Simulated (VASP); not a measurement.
The system is SnO.

```
Sn O
1.0
     3.79860    0.00000    0.00000
     0.00000    3.79860    0.00000
     0.00000    0.00000    4.84080
Sn O
2 2
Direct
  0.50000 0.00000 0.23690
  0.00000 0.50000 0.76310
  0.00000 0.00000 0.00000
  0.50000 0.50000 0.00000
```

Base run:

- Program: VASP 6.6.1
- Functional: PBEsol
- Potentials or basis: VASP PAW PBE potentials, release 64 (Sn_d, O)
- Cutoff: 600 eV
- k mesh: 5 × 5 × 4, shifted
- Occupations: gaussian, width 0.01 eV
- Spin: no spin polarisation

Its results: band gap on the k mesh 0.80 eV (least direct gap 1.95 eV); pressure 0.8 GPa; largest force 0.280 eV/Å.

Question: The run is repeated on the same cell with these changes: functional from PBEsol to LDA; potentials or basis from VASP PAW PBE potentials, release 64 (Sn_d, O) to VASP PAW LDA potentials, release 64 (Sn_d, O). What comes out?

Answer: Band gap on the k mesh 0.87 eV (least direct gap 1.97 eV); pressure -2.0 GPa; largest force 0.010 eV/Å.

Caveats: spin-orbit coupling is left out, which moves the levels of the heavy elements; a shifted mesh leaves out Γ, where band edges can lie; the PAW data sets were made with another functional, which shifts forces and pressure a little (at least some runs).

A k mesh can miss the band edges.

Wall times with 4 atoms in the input: LDA single point, 13 s; PBEsol single point, 28 s. They ran on one MPI rank of Intel Xeon 8481C. Launch command: `mpirun -np 1 vasp_std > vasp.out`. This isn't a like-for-like benchmark. The hosts were shared with other jobs, which can slow a run.
